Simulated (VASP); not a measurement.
## Re3Hg: single point with PBE

The system is Re3Hg.

```
CELL_PARAMETERS angstrom
5.05858 0.00000 0.00000
0.00000 5.05858 0.00000
0.00000 0.00000 5.05858
ATOMIC_POSITIONS crystal
Re 0.00000 0.50000 0.75000
Re 0.00000 0.50000 0.25000
Re 0.50000 0.25000 0.00000
Re 0.50000 0.75000 0.00000
Re 0.25000 0.00000 0.50000
Re 0.75000 0.00000 0.50000
Hg 0.50000 0.50000 0.50000
Hg 0.00000 0.00000 0.00000
```

```yaml
Program: VASP 6.6.1
Task: single point
Functional: PBE
Potentials_or_basis: VASP PAW PBE potentials, release 64 (Re, Hg)
Cutoff: 600 eV
k_mesh: 3 × 3 × 3
Occupations: gaussian, width 0.2 eV
Spin: no spin polarisation
```

```
Pressure               : 0.5 GPa
Band gap on the k mesh : zero (bands 33 and 34 overlap by 0.20 eV)
```

Levels at points of the mesh, in eV from the Fermi level:
```
           k point  band 28  band 29  band 30  band 31  band 32  band 33  band 34  band 35  band 36  band 37
(0.00, 0.00, 0.00)    -2.06    -2.06    -2.06     0.01     0.01     0.01     1.11     1.11     1.67     1.67
```

Run time: 100 s on 1 thread of Intel Xeon 8481C (shared host), peak memory 0.25 GiB.

Caveat: the k points lie up to 0.41 Å⁻¹ apart; spin-orbit coupling is left out, which moves the levels of the heavy elements.
